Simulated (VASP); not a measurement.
## CoSi2: single point with PBE

The system is CoSi2.

```xyz
3
Lattice="0.0000 2.7469 2.8139 2.7469 0.0000 2.8139 2.7469 2.7469 0.0000" Properties=species:S:1:pos:R:3 pbc="T T T"
Co    0.0000    0.0000    0.0000
Si    1.3735    1.3735    1.4070
Si    4.1204    4.1204    4.2209
```

This cell differs from its parent crystal: strain +0.025 along x and y, +0.050 along z.

```
Program                : VASP 6.6.1
Task                   : single point
Functional             : PBE
Potentials or basis    : VASP PAW PBE potentials, release 64 (Co, Si)
Cutoff                 : 520 eV
k mesh                 : 16 × 16 × 16
Occupations            : gaussian, width 0.15 eV
Spin                   : no spin polarisation
Dipole correction      : no
Further INCAR settings : ALGO = Normal; EDIFF = 1e-07; NBANDS = 16
```

| Property | Result |
| --- | --- |
| Pressure | -13.8 GPa |
| Band gap on the k mesh | zero (an odd number of electrons rules out a gap without spin polarisation) |

Stress tensor (GPa, compression positive):
```
-13.36   0.00   0.00
  0.00 -13.36   0.00
  0.00   0.00 -14.82
```

Levels at points of the mesh, in eV from the Fermi level:
```tsv
k point	band 5	band 6	band 7	band 8	band 9	band 10	band 11	band 12	band 13	band 14
(0.00, 0.00, 0.00)	-1.64	-1.54	-0.15	2.95	2.95	3.21	3.24	3.52	3.52	4.85
(0.50, 0.00, 0.00)	-1.94	-1.37	-1.35	-0.49	-0.32	2.39	3.06	3.15	3.60	9.82
(0.50, 0.50, 0.00)	-3.27	-1.70	-1.70	-1.67	-1.10	1.29	2.97	8.42	8.69	8.69
(0.50, 0.00, 0.50)	-3.26	-1.74	-1.61	-1.60	-1.12	1.16	2.86	8.27	8.46	8.94
```

Wall time 8.1 min on 1 thread of Intel Xeon 8259CL, with other jobs on the host, peak memory 0.35 GiB.

Caveat: the cell differs from its parent crystal (strain +0.025 along x and y, +0.050 along z); the cell stands under tension; the run has no spin polarisation. Spin polarisation is off, so any magnetic state and its effect on volume and gap are missing.
